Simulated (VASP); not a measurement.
# Zn36H2CO38 in VASP: single point with PBE

Aim: the single point of Zn36H2CO38 with PBE.

All numbers are computed with VASP 6.6.1; they aren't measurements. Logs are shortened: lines on timing, memory, paths and dates and some standing lists are left out, and cuts for length are marked.

## (1) The cell of the first run

The cell holds a slab with vacuum, 77 atoms: a = 9.750 Å, b = 10.414 Å, c = 22.067 Å, α = 90.00°, β = 90.00°, γ = 90.00°.

## (2) Single point, PBE

Input file INCAR:

```
PREC = Accurate
ENCUT = 520
EDIFF = 1E-6
ISMEAR = 0
SIGMA = 0.03
LREAL = Auto
LASPH = True
NELM = 120
ALGO = Normal
ISIF = 2
LWAVE = False
LCHARG = False
GGA = PE
NBANDS = 377
GGA_COMPAT = False
NELMDL = -8
NCORE = 4
```

Input file KPOINTS:

```
Automatic mesh
0
Gamma
  1 1 1
```

Input file POSCAR:

```
Zn36H2CO38
1.0
    9.7500000000      0.0000000000      0.0000000000
    0.0000000000     10.4140000000      0.0000000000
    0.0000000000      0.0000000000     22.0673593120
Zn O C H
36 38 1 2
Direct
    0.1666666700      0.0000000000      0.1132895000
    0.0000000000      0.2500000000      0.1558045100
   -0.0012705900      0.0018097600      0.2424997100
    0.1661627800      0.2548058700      0.2822496900
    0.1592428100      0.0029716100      0.3704232000
    0.0003600400      0.2713363500      0.3989396000
    0.1666666700      0.5000000000      0.1132895000
    0.0000000000      0.7500000000      0.1558045100
   -0.0005632800      0.5041302500      0.2424561500
    0.1689294800      0.7530275300      0.2839052900
    0.1645297900      0.5061785500      0.3729771500
    0.0015104600      0.7696225600      0.4009558700
    0.5000000000      0.0000000000      0.1132895000
    0.3333333300      0.2500000000      0.1558045100
    0.3333346400      0.0038852800      0.2415098100
    0.5005755600      0.2547271600      0.2822189300
    0.5075698600      0.0027537800      0.3702916800
    0.3334706000      0.2772186500      0.3974749500
    0.5000000000      0.5000000000      0.1132895000
    0.3333333300      0.7500000000      0.1558045100
    0.3333644800      0.5030730600      0.2423555300
    0.4979570100      0.7529834700      0.2837603400
    0.5023105300      0.5062530000      0.3729151900
    0.3334077700      0.7396145800      0.4178188000
    0.8333333300      0.0000000000      0.1132895000
    0.6666666700      0.2500000000      0.1558045100
    0.6681245500      0.0018369200      0.2424822300
    0.8334056500      0.2543383000      0.2827493300
    0.8334490900      0.0017842100      0.3759961300
    0.6663755100      0.2710235000      0.3989269500
    0.8333333300      0.5000000000      0.1132895000
    0.6666666700      0.7500000000      0.1558045100
    0.6673023700      0.5040523700      0.2424590500
    0.8333308900      0.7534096600      0.2836192700
    0.8332691500      0.5037580500      0.3747467900
    0.6648075400      0.7697000800      0.4011336500
    0.1666666700      0.1885000000      0.1132895000
    0.0000000000      0.4385000000      0.1558045100
   -0.0000992400      0.1914864800      0.2431977800
    0.1663873600      0.4442141700      0.2843826900
    0.1684004300      0.1923644800      0.3708402100
    0.0006250100      0.4472596200      0.4127922400
    0.1666666700      0.6885000000      0.1132895000
    0.0000000000      0.9385000000      0.1558045100
    0.0005872700      0.6937333300      0.2435478500
    0.1678116000      0.9442056500      0.2844344100
    0.1689049600      0.6967194900      0.3706289600
    0.0014896500      0.9469424500      0.4145617600
    0.5000000000      0.1885000000      0.1132895000
    0.3333333300      0.4385000000      0.1558045100
    0.3333300200      0.1929086700      0.2431938200
    0.5003310000      0.4441001500      0.2843266700
    0.4983232300      0.1921840300      0.3707840900
    0.3334354300      0.4526498100      0.4120528000
    0.5000000000      0.6885000000      0.1132895000
    0.3333333300      0.9385000000      0.1558045100
    0.3333175900      0.6923129600      0.2425474700
    0.4989714000      0.9441893800      0.2843042100
    0.4981328600      0.6965846900      0.3702822500
    0.3334142600      0.9428123000      0.4112567800
    0.8333333300      0.1885000000      0.1132895000
    0.6666666700      0.4385000000      0.1558045100
    0.6669143400      0.1914977100      0.2431967800
    0.8333913500      0.4442595600      0.2849140500
    0.8334699000      0.1922186500      0.3707726200
    0.6660525300      0.4469453900      0.4127508600
    0.8333333300      0.6885000000      0.1132895000
    0.6666666700      0.9385000000      0.1558045100
    0.6663208900      0.6936341700      0.2434460500
    0.8334127700      0.9438182700      0.2859470900
    0.8332106100      0.6943039100      0.3719572400
    0.6653632600      0.9471073800      0.4145055400
    0.3402130100      0.7482074000      0.5036566900
    0.3474616100      0.6498481300      0.5940372700
    0.3426430200      0.6459179400      0.5388829000
    0.3400533900      0.5520879100      0.5141507700
    0.3341442400      0.9600658400      0.4546850800
```

Potentials or basis: VASP PAW PBE potentials, release 64 (Zn, O, C, H).

Command:

```bash
$ cat potpaw_PBE.64/Zn/POTCAR potpaw_PBE.64/O/POTCAR potpaw_PBE.64/C/POTCAR potpaw_PBE.64/H/POTCAR > POTCAR
$ mpirun -np 4 vasp_gam > vasp.out
```

OUTCAR:

```text
PREC = Accurate
   ENCUT = 520
   EDIFF = 1E-6
   ISMEAR = 0
   LREAL = Auto
   LASPH = True
   NELM = 120
   ISIF = 2
   GGA = PE
   NELMDL = -8

 ion  position               nearest neighbor table
   1  0.167  0.000  0.113-  37 1.96  56 1.98  44 1.98
   2  0.000  0.250  0.156-  38 1.96  37 1.98  61 1.98  39 2.02
   3  0.999  0.002  0.242-  70 1.97  39 1.98  46 1.98  44 2.02
   4  0.166  0.255  0.282-  39 1.95  51 1.95  40 1.97  41 2.06  18 3.03   6 3.05
   5  0.159  0.003  0.370-  48 1.91  41 1.97  46 2.00  60 2.02  12 2.95
   6  0.000  0.271  0.399-  42 1.86  65 1.93  41 1.94  35 2.97  11 2.98  28 3.04   4 3.05
   7  0.167  0.500  0.113-  43 1.96  50 1.98  38 1.98
   8  0.000  0.750  0.156-  44 1.96  43 1.98  67 1.98  45 2.02
   9  0.999  0.504  0.242-  64 1.97  40 1.97  45 1.97  38 2.03
  10  0.169  0.753  0.284-  57 1.95  45 1.97  46 1.99  47 2.00
  11  0.165  0.506  0.373-  42 1.92  54 1.94  47 1.99  40 2.06  18 2.95   6 2.98
  12  0.002  0.770  0.401-  48 1.87  47 1.92  71 1.93   5 2.95  29 2.97
  13  0.500  0.000  0.113-  49 1.96  56 1.98  68 1.98
  14  0.333  0.250  0.156-  50 1.96  37 1.98  49 1.98  51 2.02
  15  0.333  0.004  0.242-  51 1.97  58 1.97  46 1.97  56 2.01
  16  0.501  0.255  0.282-  63 1.95  51 1.95  52 1.97  53 2.06  18 3.03  30 3.05
  17  0.508  0.003  0.370-  72 1.91  53 1.97  58 1.99  60 2.02  36 2.95
[... 40 lines left out ...]
  58  0.499  0.944  0.284-  15 1.97  27 1.98  22 1.99  17 1.99
  59  0.498  0.697  0.370-  36 1.92  24 1.97  23 1.98  22 2.00
  60  0.333  0.943  0.411-  77 0.98   5 2.02  17 2.02  24 2.12
  61  0.833  0.188  0.113-  25 1.96  26 1.98   2 1.98
  62  0.667  0.438  0.156-  26 1.96  31 1.98  19 1.98  33 2.03
  63  0.667  0.191  0.243-  16 1.95  28 1.96  27 1.98  26 2.02
  64  0.833  0.444  0.285-   9 1.97  33 1.97  28 1.98  35 2.08
  65  0.833  0.192  0.371-   6 1.93  30 1.93  29 1.99  28 2.05
  66  0.666  0.447  0.413-  30 1.86  23 1.92  35 1.93
  67  0.833  0.688  0.113-  31 1.96  32 1.98   8 1.98
  68  0.667  0.938  0.156-  32 1.96  25 1.98  13 1.98  27 2.02
  69  0.666  0.694  0.243-  34 1.96  22 1.97  33 1.97  32 2.02
  70  0.833  0.944  0.286-   3 1.97  27 1.97  34 1.98  29 2.08
  71  0.833  0.694  0.372-  12 1.93  36 1.93  35 1.99  34 2.04
  72  0.665  0.947  0.415-  36 1.87  17 1.91  29 1.93
  73  0.340  0.748  0.504-  75 1.32  24 1.90
  74  0.347  0.650  0.594-  75 1.22
  75  0.343  0.646  0.539-  76 1.12  74 1.22  73 1.32
  76  0.340  0.552  0.514-  75 1.12
  77  0.334  0.960  0.455-  60 0.98

  LATTYP: Found a simple orthorhombic cell.
 ALAT       =     9.7500000000
 B/A-ratio  =     1.0681025641
 C/A-ratio  =     2.2633189038

  Lattice vectors:

 A1 = (   9.7500000000,   0.0000000000,   0.0000000000)
 A2 = (   0.0000000000,  10.4140000000,   0.0000000000)
 A3 = (   0.0000000000,   0.0000000000,  22.0673593120)

Analysis of symmetry for initial positions (statically):
=====================================================================
 Subroutine PRICEL returns:
 Original cell was already a primitive cell.

 Routine SETGRP: Setting up the symmetry group for a
 simple orthorhombic supercell.

 Subroutine GETGRP returns: Found  1 space group operations
 (whereof  1 operations were pure point group operations)
 out of a pool of  8 trial point group operations.

The static configuration has the point symmetry C_1 .

Analysis of symmetry for dynamics (positions and initial velocities):
=====================================================================
 Subroutine PRICEL returns:
 Original cell was already a primitive cell.

 Routine SETGRP: Setting up the symmetry group for a
 simple orthorhombic supercell.

 Subroutine GETGRP returns: Found  1 space group operations
 (whereof  1 operations were pure point group operations)
 out of a pool of  8 trial point group operations.
[... 186 lines left out ...]
 generate k-points for:    1    1    1

 Generating k-lattice:

  Cartesian coordinates                     Fractional coordinates (reciprocal lattice)
     0.102564103  0.000000000  0.000000000     1.000000000  0.000000000  0.000000000
     0.000000000  0.096024582  0.000000000     0.000000000  1.000000000  0.000000000
     0.000000000  0.000000000  0.045315798     0.000000000  0.000000000  1.000000000

  Length of vectors
     0.102564103  0.096024582  0.045315798

  Shift w.r.t. Gamma in fractional coordinates (k-lattice)
     0.000000000  0.000000000  0.000000000

 Subroutine IBZKPT returns following result:
 ===========================================

 Found      1 irreducible k-points:

 Following reciprocal coordinates:
            Coordinates               Weight
  0.000000  0.000000  0.000000      1.000000
   k-points           NKPTS =      1   k-points in BZ     NKDIM =      1   number of bands    NBANDS=    377
   number of dos      NEDOS =    301   number of ions     NIONS =     77
   total plane-waves  NPLWV = ******
   dimension x,y,z NGX =    80 NGY =   80 NGZ =  168
   dimension x,y,z NGXF=   160 NGYF=  160 NGZF=  336
   ions per type =              36  38   1   2
   NGX,Y,Z   is equivalent  to a cutoff of  13.64, 12.77, 12.66 a.u.
   NGXF,Y,Z  is equivalent  to a cutoff of  27.28, 25.54, 25.31 a.u.
 SYSTEM =  unknown system
   PREC   = accura    normal or accurate (medium, high low for compatibility)
   ISTART =      0    job   : 0-new  1-cont  2-samecut
   ICHARG =      2    charge: 1-file 2-atom 10-const
   ISPIN  =      1    spin polarized calculation?
   LNONCOLLINEAR =      F non collinear calculations
   LSORBIT =      F    spin-orbit coupling
   LASPH  =      T    aspherical Exc in radial PAW
   ENCUT  =  520.0 eV  38.22 Ry    6.18 a.u.  18.13 19.36 41.03*2*pi/ulx,y,z
   NELM   =    120;   NELMIN=  2; NELMDL= -8     # of ELM steps
   EDIFF  = 0.1E-05   stopping-criterion for ELM
   LREAL  =      T    real-space projection
   EDIFFG = 0.1E-04   stopping-criterion for IOM
   NSW    =      0    number of steps for IOM
[... 5 lines left out ...]
   TEBEG  =    0.0;   TEEND  =   0.0 temperature during run
   PSTRESS=    0.0 pullay stress
   NELECT =     666.0000    total number of electrons
   NUPDOWN=      -1.0000    fix difference up-down
   EMIN   =  10.00;   EMAX   =-10.00  energy-range for DOS
   EFERMI =   0.00;   METHOD = LEGACY
   ISMEAR =     0;   SIGMA  =   0.03  broadening in eV -4-tet -1-fermi 0-gaus
   EFERMI_NEDOS =   21; number of points for ismear=-14 and -15
   IALGO  =     38    algorithm
   IMIX   =      4    mixing-type and parameters
     AMIX     =   0.40;   BMIX     =  1.00
     AMIX_MAG =   1.60;   BMIX_MAG =  1.00
  volume/ion in A,a.u.               =      29.10       196.37
  Fermi-wavevector in a.u.,A,eV,Ry     =   1.092552  2.064624 16.240860  1.193670
  Thomas-Fermi vector in A             =   2.228820
   LORBIT       =      0    0 simple, 1 ext, 2 COOP (PROOUT), +10 PAW based schemes
   GGA     = PE    functional components
   LHFCALC =     F    Hartree Fock is set to
   AEXX    =    0.0000 exact exchange contribution
   IVDW    =     0    specifies the selected vdW correction
   LEPSILON=     F    determine dielectric tensor
   LRPA    =     F    only Hartree local field effects (RPA)
 non-spin polarized calculation
 Gauss-broadening in eV      SIGMA  =   0.03
  energy-cutoff  :      520.00
  volume of cell :     2240.64
 maximum number of plane-waves:     30177
 NGX is ok and might be reduce to    80
   NGX = 37   NGY = 39   NGZ = 83

 number of electron     666.0000024 magnetization

 Free energy of the ion-electron system (eV)
  ---------------------------------------------------
  ext. energy  EPLUGINS =         0.00000000
  ---------------------------------------------------
  free energy    TOTEN  =      -338.11078231 eV

  energy without entropy =     -338.11078231  energy(sigma->0) =     -338.11078231

 E-fermi :  -2.5813     XC(G=0):  -5.0006

 val. band max:       -2.7990016279   @ k =   0.0000   0.0000   0.0000
 cond. band min:      -2.2511782444   @ k =   0.0000   0.0000   0.0000
 fundamental gap:      0.5478233835
 Fermi energy:        -2.5813008467

 k-point     1 :       0.0000    0.0000    0.0000
  band No.  band energies     occupation
      1     -23.3413      2.00000
      2     -22.6076      2.00000
      3     -21.3182      2.00000
      4     -21.2092      2.00000
      5     -21.1484      2.00000
      6     -21.0779      2.00000
[... 337 lines left out ...]
    344       0.7645      0.00000
    345       0.8543      0.00000
 [bands above 345 left out]

------------------------ aborting loop because EDIFF is reached ----------------------------------------

  FORCE on cell =-STRESS in cart. coord.  units (eV):
  Direction    XX          YY          ZZ          XY          YZ          ZX
  --------------------------------------------------------------------------------------
  -------------------------------------------------------------------------------------
  Total       29.4737803     20.8751687      5.6330302      0.0056385     -3.4324284     -0.0015983
  in kB       21.0753050     14.9268450      4.0279132      0.0040318     -2.4543671     -0.0011428
  external PRESSURE =      13.3433544 kB  Pullay stress =       0.0000000 kB

 VOLUME and BASIS-vectors are now :
 -----------------------------------------------------------------------------
  energy-cutoff  :      520.00
  volume of cell :     2240.64
      direct lattice vectors                 reciprocal lattice vectors
     9.750000000  0.000000000  0.000000000     0.102564103  0.000000000  0.000000000
     0.000000000 10.414000000  0.000000000     0.000000000  0.096024582  0.000000000
     0.000000000  0.000000000 22.067359312     0.000000000  0.000000000  0.045315798

 POSITION                                       TOTAL-FORCE (eV/Angst)
 -----------------------------------------------------------------------------------
      1.62500      0.00000      2.50000        -0.015543      1.139894      0.930833
      0.00000      2.60350      3.43819        -0.005625     -0.801031     -0.734061
      9.73761      0.01885      5.35133         0.002345     -0.008041     -0.039247
      1.62009      2.65355      6.22851         0.000232     -0.006853      0.037008
      1.55262      0.03095      8.17426         0.031634     -0.002791      0.065608
      0.00351      2.82570      8.80354         0.000205     -0.050787      0.119751
[... 69 lines left out ...]
      3.31552      5.74944     11.34595        -0.002028      0.008880      0.020135
      3.25791      9.99813     10.03370        -0.000286      0.017658      0.125379
 -----------------------------------------------------------------------------------
    total drift:                                0.005358      0.026551      0.029364

  FREE ENERGIE OF THE ION-ELECTRON SYSTEM (eV)
  ---------------------------------------------------
  free  energy   TOTEN  =      -338.1107823072 eV

  energy  without entropy=     -338.1107823072  energy(sigma->0) =     -338.11078231
```

It took 10 min on 4 MPI ranks of AMD EPYC 7R13 (Zen 3), shared host; peak memory 0.64 GiB.

Results:

- Free energy: -338.1108 eV
- Largest force: 1.482 eV/Å

Forces in eV/Å, atoms in the order of the input:
```
Zn  -0.016  1.140  0.931
Zn  -0.006 -0.801 -0.734
Zn   0.002 -0.008 -0.039
Zn   0.000 -0.007  0.037
Zn   0.032 -0.003  0.066
Zn   0.000 -0.051  0.120
Zn   0.002  1.146  0.940
Zn   0.010 -0.847 -0.697
Zn  -0.001 -0.007 -0.045
Zn  -0.007  0.004  0.021
Zn  -0.003 -0.006  0.041
Zn  -0.011 -0.038  0.119
Zn   0.016  1.139  0.931
Zn  -0.001 -0.776 -0.776
Zn  -0.001 -0.009 -0.041
Zn   0.001 -0.007  0.037
Zn  -0.031 -0.002  0.063
Zn   0.000 -0.048  0.110
Zn  -0.002  1.146  0.940
Zn  -0.001 -0.843 -0.769
Zn   0.002 -0.007 -0.043
Zn   0.005  0.004  0.020
Zn   0.006 -0.007  0.040
Zn   0.005  0.016  0.072
Zn   0.000  1.142  0.936
Zn   0.006 -0.800 -0.734
Zn  -0.005 -0.009 -0.039
Zn   0.000 -0.004  0.035
Zn   0.002  0.002  0.057
Zn   0.000 -0.050  0.121
Zn   0.000  1.136  0.935
Zn  -0.009 -0.845 -0.703
Zn  -0.002 -0.008 -0.045
Zn   0.001 -0.002  0.035
Zn   0.001  0.000  0.051
Zn   0.016 -0.039  0.118
O    0.005 -0.527  0.100
O   -0.005  0.186 -0.606
O   -0.002  0.005 -0.020
O    0.002  0.013  0.032
O    0.005 -0.025  0.022
O    0.000  0.069  0.123
O   -0.015 -0.507  0.083
O   -0.002  0.202 -0.607
O    0.002  0.009 -0.019
O    0.003  0.004  0.010
O    0.012 -0.010  0.012
O   -0.006  0.063  0.137
O   -0.004 -0.528  0.101
O    0.000  0.171 -0.652
O    0.000  0.005 -0.018
O   -0.002  0.013  0.040
O   -0.005 -0.027  0.020
O   -0.002  0.067  0.118
O    0.014 -0.507  0.083
O    0.000  0.199 -0.678
O   -0.005  0.005 -0.024
O   -0.001  0.002  0.017
O   -0.022 -0.004  0.010
O   -0.001 -0.007 -0.027
O    0.000 -0.524  0.096
O    0.005  0.186 -0.613
O    0.002  0.002 -0.022
O   -0.001  0.013  0.038
O   -0.004 -0.028  0.019
O    0.006  0.066  0.127
O    0.002 -0.509  0.102
O    0.003  0.204 -0.614
O   -0.002  0.010 -0.019
O    0.000  0.011  0.039
O   -0.005 -0.024  0.019
O    0.012  0.062  0.134
O   -0.007  0.165 -0.029
O    0.020  0.011  0.505
C   -0.009 -0.194 -0.295
H   -0.002  0.009  0.020
H    0.000  0.018  0.125
```

Caveat: the k points lie up to 0.64 Å⁻¹ apart; there is no dipole correction, which matters where the two faces differ.
